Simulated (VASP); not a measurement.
# EuS (Fm-3m) in VASP: single point with PBE

Aim: the single point of EuS with PBE.

Program: VASP 6.6.1. These are calculated values, not measurements. Logs are shortened: lines on timing, memory, paths and dates and some standing lists are left out, and cuts for length are marked.

**Experimental background.**

“Crystal-field mediated electronic transitions of EuS up to 35 GPa”, 2022, pmc:8786971 reports, for a powder of EuS at 300 K: band gap 1.72 eV (optical).

The runs below are set against these values where they give the same quantity.

**1. The cell of the first run**

Symmetry: Fm-3m, No. 225, cubic system. The conventional cell has a = 5.957 Å, b = 5.957 Å, c = 5.957 Å, α = 90.00°, β = 90.00°, γ = 90.00°. Eu (site symmetry m-3m) has 6 S at 2.98 Å within 3.9 Å. Within 3.9 Å of S (site symmetry m-3m) lie 6 Eu at 2.98 Å.

**2. Single point, PBE, collinear spin, ferromagnetic start**

Contents of INCAR:

```
ALGO     = Normal         # electronic algorithm
EDIFF    = 1E-6           # SCF threshold, eV
ENCUT    = 600            # plane-wave cutoff, eV
GGA      = PE             # functional
GGA_COMPAT= False        
ISIF     = 2              # what is computed and relaxed
ISMEAR   = 0              # smearing method
ISPIN    = 2              # spin polarisation
LASPH    = True           # aspherical terms in the spheres
LCHARG   = True           # write CHGCAR
LELF     = True           # ELF
LMAXMIX  = 6              # l up to which the mixer works
LORBIT   = 11             # projections on sites
LREAL    = False          # projectors in reciprocal space
LVHAR    = True         
LWAVE    = False          # write WAVECAR
MAGMOM   = 7 0            # initial moments
NBANDS   = 22             # bands
NELM     = 200            # most SCF steps
PREC     = Accurate       # precision mode
SIGMA    = 0.05           # smearing width, eV
```

Contents of KPOINTS:

```
k-points
0
Gamma
  10 10 10
```

Contents of POSCAR:

```
EuS
1.0
    0.0000000000      2.9785000000      2.9785000000
    2.9785000000      0.0000000000      2.9785000000
    2.9785000000      2.9785000000      0.0000000000
Eu S
1 1
Direct
    0.0000000000      0.0000000000      0.0000000000
    0.5000000000      0.5000000000      0.5000000000
```

Potentials or basis: VASP PAW PBE potentials, release 64 (Eu, S).

The run is started by

```console
$ cat potpaw_PBE.64/Eu/POTCAR potpaw_PBE.64/S/POTCAR > POTCAR
$ mpirun -np 1 vasp_std > vasp.out
```

OUTCAR:

```text
EDIFF = 1E-6
   ENCUT = 600
   GGA = PE
   ISIF = 2
   ISMEAR = 0
   ISPIN = 2
   LASPH = True
   LORBIT = 11
   LREAL = False
   NELM = 200
   PREC = Accurate

 ion  position               nearest neighbor table
   1  0.000  0.000  0.000-   2 2.98   2 2.98   2 2.98   2 2.98   2 2.98   2 2.98
   2  0.500  0.500  0.500-   1 2.98   1 2.98   1 2.98   1 2.98   1 2.98   1 2.98

  LATTYP: Found a face centered cubic cell.
 ALAT       =     5.9570000000

  Lattice vectors:

 A1 = (   0.0000000000,   2.9785000000,   2.9785000000)
 A2 = (   2.9785000000,   0.0000000000,   2.9785000000)
 A3 = (   2.9785000000,   2.9785000000,   0.0000000000)

Analysis of symmetry for initial positions (statically):
=====================================================================
 Subroutine PRICEL returns:
 Original cell was already a primitive cell.

 Routine SETGRP: Setting up the symmetry group for a
 face centered cubic supercell.

 Subroutine GETGRP returns: Found 48 space group operations
 (whereof 48 operations were pure point group operations)
 out of a pool of 48 trial point group operations.

The static configuration has the point symmetry O_h .

Analysis of symmetry for dynamics (positions and initial velocities):
=====================================================================
 Subroutine PRICEL returns:
 Original cell was already a primitive cell.

 Routine SETGRP: Setting up the symmetry group for a
 face centered cubic supercell.

 Subroutine GETGRP returns: Found 48 space group operations
 (whereof 48 operations were pure point group operations)
 out of a pool of 48 trial point group operations.

The dynamic configuration has the point symmetry O_h .

Analysis of structural, dynamic, and magnetic symmetry:
=====================================================================
 Subroutine PRICEL returns:
 Original cell was already a primitive cell.

 Routine SETGRP: Setting up the symmetry group for a
 face centered cubic supercell.

 Subroutine GETGRP returns: Found 48 space group operations
 (whereof 48 operations were pure point group operations)
 out of a pool of 48 trial point group operations.

The overall configuration has the point symmetry O_h .

 Subroutine INISYM returns: Found 48 space group operations
 (whereof 48 operations are pure point group operations),
 and found     1 'primitive' translations

----------------------------------------------------------------------------------------

                                     Primitive cell

  volume of cell :      52.8473

  direct lattice vectors                    reciprocal lattice vectors
     0.000000000  2.978500000  2.978500000    -0.167869733  0.167869733  0.167869733
     2.978500000  0.000000000  2.978500000     0.167869733 -0.167869733  0.167869733
     2.978500000  2.978500000  0.000000000     0.167869733  0.167869733 -0.167869733

  length of vectors
     4.212235096  4.212235096  4.212235096     0.290758907  0.290758907  0.290758907

  position of ions in fractional coordinates (direct lattice)
     0.000000000  0.000000000  0.000000000
     0.500000000  0.500000000  0.500000000

  ion indices of the primitive-cell ions
   primitive index   ion index
                 1           1
                 2           2

----------------------------------------------------------------------------------------

 KPOINTS: k-points

Automatic generation of k-mesh.
 Grid dimensions read from file:
 generate k-points for:   10   10   10

 Generating k-lattice:

  Cartesian coordinates                     Fractional coordinates (reciprocal lattice)
    -0.016786973  0.016786973  0.016786973     0.100000000  0.000000000  0.000000000
     0.016786973 -0.016786973  0.016786973     0.000000000  0.100000000  0.000000000
     0.016786973  0.016786973 -0.016786973     0.000000000  0.000000000  0.100000000

  Length of vectors
     0.029075891  0.029075891  0.029075891

  Shift w.r.t. Gamma in fractional coordinates (k-lattice)
     0.000000000  0.000000000  0.000000000

 Subroutine IBZKPT returns following result:
 ===========================================

 Found     47 irreducible k-points:

 Following reciprocal coordinates:
            Coordinates               Weight
  0.000000  0.000000  0.000000      1.000000
  0.100000  0.000000  0.000000      8.000000
  0.200000  0.000000  0.000000      8.000000
  0.300000  0.000000  0.000000      8.000000
  0.400000  0.000000  0.000000      8.000000
  0.500000  0.000000  0.000000      4.000000
[... 16 lines left out ...]
  0.300000  0.300000  0.000000      6.000000
  0.400000  0.300000  0.000000     24.000000
 [... further k-points ...]
   k-points           NKPTS =     47   k-points in BZ     NKDIM =     47   number of bands    NBANDS=     22
   number of dos      NEDOS =    301   number of ions     NIONS =      2
   total plane-waves  NPLWV =  46656
   dimension x,y,z NGX =    36 NGY =   36 NGZ =   36
   dimension x,y,z NGXF=    72 NGYF=   72 NGZF=   72
   ions per type =               1   1
   NGX,Y,Z   is equivalent  to a cutoff of  14.21, 14.21, 14.21 a.u.
   NGXF,Y,Z  is equivalent  to a cutoff of  28.42, 28.42, 28.42 a.u.
 SYSTEM =  unknown system
   PREC   = accura    normal or accurate (medium, high low for compatibility)
   ISTART =      0    job   : 0-new  1-cont  2-samecut
   ICHARG =      2    charge: 1-file 2-atom 10-const
   ISPIN  =      2    spin polarized calculation?
   LNONCOLLINEAR =      F non collinear calculations
   LSORBIT =      F    spin-orbit coupling
   LASPH  =      T    aspherical Exc in radial PAW
   ENCUT  =  600.0 eV  44.10 Ry    6.64 a.u.   8.41  8.41  8.41*2*pi/ulx,y,z
   NELM   =    200;   NELMIN=  2; NELMDL= -5     # of ELM steps
   EDIFF  = 0.1E-05   stopping-criterion for ELM
   LREAL  =      F    real-space projection
   EDIFFG = 0.1E-04   stopping-criterion for IOM
   NSW    =      0    number of steps for IOM
   IBRION =     -1    ionic relax: 0-MD 1-quasi-New 2-CG
   NFREE  =      0    steps in history (QN), initial steepest desc. (CG)
   ISIF   =      2    stress and relaxation
   ISYM   =      2    0-nonsym 1-usesym 2-fastsym
   POTIM  = 0.5000    time-step for ionic-motion
   TEBEG  =    0.0;   TEEND  =   0.0 temperature during run
   PSTRESS=    0.0 pullay stress
   NELECT =      23.0000    total number of electrons
   NUPDOWN=      -1.0000    fix difference up-down
   EMIN   =  10.00;   EMAX   =-10.00  energy-range for DOS
   EFERMI =   0.00;   METHOD = LEGACY
   ISMEAR =     0;   SIGMA  =   0.05  broadening in eV -4-tet -1-fermi 0-gaus
   EFERMI_NEDOS =   21; number of points for ismear=-14 and -15
   IALGO  =     38    algorithm
   IMIX   =      4    mixing-type and parameters
     AMIX     =   0.40;   BMIX     =  1.00
     AMIX_MAG =   1.60;   BMIX_MAG =  1.00
  volume/ion in A,a.u.               =      26.42       178.32
  Fermi-wavevector in a.u.,A,eV,Ry     =   1.240633  2.344456 20.941667  1.539169
  Thomas-Fermi vector in A             =   2.375065
   LORBIT       =     11    0 simple, 1 ext, 2 COOP (PROOUT), +10 PAW based schemes
   GGA     = PE    functional components
   LHFCALC =     F    Hartree Fock is set to
   AEXX    =    0.0000 exact exchange contribution
   IVDW    =     0    specifies the selected vdW correction
   LEPSILON=     F    determine dielectric tensor
   LRPA    =     F    only Hartree local field effects (RPA)
 spin polarized calculation
 Gauss-broadening in eV      SIGMA  =   0.05
  energy-cutoff  :      600.00
  volume of cell :       52.85
 maximum number of plane-waves:      1807
 NGX is ok and might be reduce to    36
   NGX = 17   NGY = 17   NGZ = 17

 number of electron      22.9999997 magnetization       6.9880121

 Free energy of the ion-electron system (eV)
  ---------------------------------------------------
  ext. energy  EPLUGINS =         0.00000000
  ---------------------------------------------------
  free energy    TOTEN  =       -19.89924805 eV

  energy without entropy =      -19.89824127  energy(sigma->0) =      -19.89874466

 E-fermi :   4.2746     XC(G=0):  -9.6353

 val. band max:        4.2687076970   @ k =   0.1000   0.0000   0.0000
 cond. band min:       4.2754807372   @ k =   0.4000   0.4000   0.0000
 fundamental gap:      0.0067730402
 Fermi energy:         4.2745824689

 spin component 1

 k-point     1 :       0.0000    0.0000    0.0000
  band No.  band energies     occupation
      1     -37.2095      1.00000
      2     -15.9234      1.00000
      3     -15.9234      1.00000
      4     -15.9234      1.00000
      5      -9.1822      1.00000
      6       1.5223      1.00000
[... 14 lines left out ...]
     21       6.2334      0.00000
     22      11.6516      0.00000

 k-point     2 :       0.1000    0.0000    0.0000
  band No.  band energies     occupation
      1     -37.2083      1.00000
      2     -15.9570      1.00000
      3     -15.9258      1.00000
      4     -15.9258      1.00000
      5      -9.1052      1.00000
      6       1.1468      1.00000
[... 14 lines left out ...]
     21       6.6096      0.00000
     22      12.0428      0.00000
[... 523 lines left out ...]
     21      10.9702      0.00000
     22      11.4373      0.00000

 k-point    24 :       0.4000    0.3000    0.0000
  band No.  band energies     occupation
      1     -37.1958      1.00000
      2     -16.1329      1.00000
      3     -16.0024      1.00000
      4     -15.9938      1.00000
      5      -8.7150      1.00000
      6      -0.1454      1.00000
[... 14 lines left out ...]
     21      10.1994      0.00000
     22      11.1690      0.00000

 [... further k-points ...]

 spin component 2

 k-point     1 :       0.0000    0.0000    0.0000
  band No.  band energies     occupation
      1     -34.1231      1.00000
      2     -13.6646      1.00000
      3     -13.6646      1.00000
      4     -13.6646      1.00000
      5      -9.1778      1.00000
      6       1.6697      1.00000
[... 14 lines left out ...]
     21       9.0474      0.00000
     22      12.8381      0.00000

 k-point     2 :       0.1000    0.0000    0.0000
  band No.  band energies     occupation
      1     -34.1213      1.00000
      2     -13.7197      1.00000
      3     -13.6674      1.00000
      4     -13.6674      1.00000
      5      -9.0847      1.00000
      6       1.3112      1.00000
[... 14 lines left out ...]
     21       9.0726      0.00000
     22      13.1829      0.00000
[... 523 lines left out ...]
     21      11.6021      0.00000
     22      12.4138      0.00000

 k-point    24 :       0.4000    0.3000    0.0000
  band No.  band energies     occupation
      1     -34.1039      1.00000
      2     -13.9667      1.00000
      3     -13.7706      1.00000
      4     -13.7582      1.00000
      5      -8.7040      1.00000
      6       0.0925      1.00000
[... 14 lines left out ...]
     21      11.0760      0.00000
     22      11.9590      0.00000

 [... further k-points ...]

------------------------ aborting loop because EDIFF is reached ----------------------------------------

  FORCE on cell =-STRESS in cart. coord.  units (eV):
  Direction    XX          YY          ZZ          XY          YZ          ZX
  --------------------------------------------------------------------------------------
  -------------------------------------------------------------------------------------
  Total       -0.8942785     -0.8942785     -0.8942785      0.0000000      0.0000000     -0.0000000
  in kB      -27.1119390    -27.1119390    -27.1119390      0.0000000      0.0000000     -0.0000000
  external PRESSURE =     -27.1119390 kB  Pullay stress =       0.0000000 kB

 VOLUME and BASIS-vectors are now :
 -----------------------------------------------------------------------------
  energy-cutoff  :      600.00
  volume of cell :       52.85
      direct lattice vectors                 reciprocal lattice vectors
     0.000000000  2.978500000  2.978500000    -0.167869733  0.167869733  0.167869733
     2.978500000  0.000000000  2.978500000     0.167869733 -0.167869733  0.167869733
     2.978500000  2.978500000  0.000000000     0.167869733  0.167869733 -0.167869733

 POSITION                                       TOTAL-FORCE (eV/Angst)
 -----------------------------------------------------------------------------------
      0.00000      0.00000      0.00000        -0.000000      0.000000     -0.000000
      2.97850      2.97850      2.97850         0.000000      0.000000      0.000000
 -----------------------------------------------------------------------------------
    total drift:                                0.000000      0.000000      0.000000

  FREE ENERGIE OF THE ION-ELECTRON SYSTEM (eV)
  ---------------------------------------------------
  free  energy   TOTEN  =       -19.8992480522 eV

  energy  without entropy=      -19.8982412667  energy(sigma->0) =      -19.89874466

 total charge

# of ion       s       p       d       f       tot
--------------------------------------------------
    1        2.027   5.757   0.305   6.657  14.745
    2        1.316   2.430   0.000   0.000   3.746
--------------------------------------------------
tot          3.343   8.186   0.305   6.657  18.491

 magnetization (x)

# of ion       s       p       d       f       tot
--------------------------------------------------
    1       -0.015  -0.113   0.093   6.627   6.592
    2       -0.007  -0.067   0.000   0.000  -0.073
--------------------------------------------------
tot         -0.022  -0.180   0.093   6.627   6.519
```

It took 93 s on 1 thread of Intel Xeon 6975P-C (Granite Rapids), shared host; peak memory 0.32 GiB.

Results:

- Free energy: -19.8992 eV
- Pressure: -2.7 GPa
- Band gap on the k mesh: zero (filled and empty bands overlap)
- Net moment: 6.99 μB per cell
- Site moments: Eu +6.59; S -0.07 μB
- Valence electrons inside the program's atomic spheres: Eu 14.74; S 3.75

Levels at points of the mesh, in eV from the Fermi level:
Spin up:
| k point | band 12 | band 13 | band 14 | band 15 | band 16 | band 17 | band 18 | band 19 |
| --- | --- | --- | --- | --- | --- | --- | --- | --- |
| (0.00, 0.00, 0.00) | -0.22 | 0.09 | 0.09 | 0.09 | 0.81 | 1.09 | 1.09 | 1.09 |
| (0.50, 0.00, 0.00) | -0.26 | -0.26 | -0.23 | -0.22 | 2.95 | 3.23 | 3.65 | 3.65 |
| (0.50, 0.50, 0.00) | -0.28 | -0.28 | -0.24 | -0.06 | -0.06 | 3.10 | 3.23 | 4.52 |
Spin down:
```tsv
k point	band 5	band 6	band 7	band 8	band 9	band 10	band 11	band 12
(0.00, 0.00, 0.00)	-13.45	-2.60	-2.60	-2.60	1.45	1.86	1.86	1.86
(0.50, 0.00, 0.00)	-12.50	-5.12	-3.73	-3.73	2.88	4.05	4.12	4.12
(0.50, 0.50, 0.00)	-13.12	-3.74	-2.96	-2.96	-0.13	3.95	3.97	4.29
```

Caveat: spin-orbit coupling is left out, which moves the levels of the heavy elements; a cell with one magnetic atom can't hold antiferromagnetic order, which such compounds often take; without U or exact exchange the f levels are misplaced, which can close gaps and shift moments and volumes.

**3. Comparison with measurements**

Step 2. Measured gap of EuS: 1.72 eV (optical; 300 K; powder; “Crystal-field mediated electronic transitions of EuS up to 35 GPa”, 2022, pmc:8786971). This calculation gives 0.00 eV (-1.72 eV). So large a miss can be the level of theory's own, or it may mean another phase, state or a wrong row. Spin-orbit coupling on Eu is left out. The value is that of PBE on a finite k mesh, which can miss the band edges, without temperature or zero-point motion. Semilocal functionals fall short of measured gaps as a rule. The run's magnetic order (collinear spin, ferromagnetic start) needn't be the measured crystal's.
